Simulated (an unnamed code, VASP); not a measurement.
# Two plane-wave programs on SiS2

```
CELL_PARAMETERS angstrom
-2.71024 2.71024 4.35824
2.71024 -2.71024 4.35824
2.71024 2.71024 -4.35824
ATOMIC_POSITIONS crystal
Si 0.00000 0.00000 0.00000
Si 0.75000 0.25000 0.50000
S 0.37500 0.35568 0.48068
S 0.64432 0.12500 0.01932
S 0.87500 0.89432 0.51932
S 0.10568 0.62500 0.98068
```

Alike in both runs: task single point; functional PBE-based global hybrid with a share of 0.1 of exact exchange; k mesh 4 × 4 × 4; occupations gaussian, width 0.05 eV; no spin polarisation.

|  | VASP | unnamed code |
| --- | --- | --- |
| version | VASP 6.6.1 | unnamed code |
| potentials or method | VASP PAW PBE potentials, release 64 (Si, S) | scalar-relativistic, plane waves, PAW |
| plane-wave cutoff (eV) | 400 | 420 |
| valence electrons in the cell | 32 | 32 |

The unnamed code gave:

| Property | Result |
| --- | --- |
| gap on the k mesh at the Fermi level (eV) | 3.68 |
| least direct gap on the mesh (eV) | 3.68 |
| pressure (GPa) | 1.4 |
| traceless stress, the component that is largest in VASP (GPa) | 0.21 |
| rms of the force components (eV/Å) | 0.063 |

**Question.** Which values does VASP return?

**Answer.** gap on the k mesh at the Fermi level (eV): 3.70; least direct gap on the mesh (eV): 3.70; pressure (GPa): 1.1; traceless stress, the component that is largest in VASP (GPa): 0.28; rms of the force components (eV/Å): 0.081.

VASP's potentials were made for PBE, not for PBE-based global hybrid. Atom by atom the forces differ by 0.018 eV/Å (rms over components). With one functional, cell and mesh, what is left measures potentials, basis and numerics. The unnamed code's warnings: stress exchange threshold loose, stress scf threshold loose.

Cost of the runs:

|  | VASP | unnamed code |
| --- | --- | --- |
| wall time | not given | 17 s |
| run on | 1 core | 4 threads |
| processor | Intel Xeon 8259CL | Arm Neoverse V2 |
| launch command | `mpirun -np 1 vasp_std > vasp.out` | `dft run input.yaml --threads 4 --pin off --max-ram 8192MiB --backend cpu --events-out ev --progress --plain --runs-dir out` |

Each run was timed once on a host shared with other jobs, which can slow it. A time includes anything else that the run computed. The unnamed code was a development build.
